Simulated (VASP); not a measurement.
Ga2FeN2: single point with PBE

Crystal: Ga2FeN2.

```xyz
5
Lattice="4.6806 0.0000 0.0000 0.0000 4.6806 0.0000 0.0000 0.0000 4.7805" Properties=species:S:1:pos:R:3 pbc="T T T"
Ga    0.0000    2.3403    2.3903
Ga    2.3403    0.0000    2.3903
Fe    0.0000    0.0000    2.3903
N     0.0000    0.0000    4.2053
N     0.0000    0.0000    0.5752
```

| Property | Result |
| --- | --- |
| Program | VASP 6.6.1 |
| Task | single point |
| Functional | PBE |
| Potentials or basis | VASP PAW PBE potentials, release 64 (Ga_d, Fe, N) |
| Cutoff | 520 eV |
| k mesh | 8 × 8 × 6 |
| Occupations | gaussian, width 0.1 eV |
| Spin | no spin polarisation |

```yaml
Pressure: 0.6 GPa
Largest_force: 0.678 eV/Å
Band_gap_on_the_k_mesh: zero (band 22 reaches 3.67 eV, above the bottom of band 23 at 2.27 eV)
```

Forces in eV/Å, atoms in the order of the input:
```
Ga   0.000  0.000  0.000
Ga   0.000  0.000  0.000
Fe   0.000  0.000  0.000
N    0.000  0.000 -0.678
N    0.000  0.000  0.678
```

Stress tensor (GPa, compression positive):
```
-0.02  0.00  0.00
 0.00 -0.02  0.00
 0.00  0.00  1.74
```

Levels at points of the mesh, in eV from the Fermi level:
| k point | band 20 | band 21 | band 22 | band 23 | band 24 | band 25 |
| --- | --- | --- | --- | --- | --- | --- |
| (0.00, 0.00, 0.00) | -1.45 | -0.46 | -0.46 | 0.60 | 0.89 | 1.16 |
| (0.50, 0.00, 0.00) | -2.64 | -1.94 | 0.94 | 1.04 | 1.70 | 1.74 |
| (0.50, 0.50, 0.00) | -3.33 | -3.23 | -2.31 | 0.09 | 1.83 | 1.83 |
| (0.00, 0.00, 0.50) | -1.44 | -1.18 | -1.18 | -0.46 | 0.35 | 0.77 |
| (0.50, 0.00, 0.50) | -1.46 | -1.37 | -1.18 | 0.61 | 0.92 | 1.11 |
| (0.50, 0.50, 0.50) | -2.30 | -1.35 | -1.35 | 0.31 | 1.34 | 1.34 |

It took 100 s on 1 thread of AMD EPYC 9R45 96-Core Processor (Zen 5), with other jobs on the host, peak memory 0.29 GiB.

Caveat: the standard files for N, O and F lose accuracy on very short bonds; the run has no spin polarisation. Spin polarisation is off, so any magnetic state and its effect on volume and gap are missing.
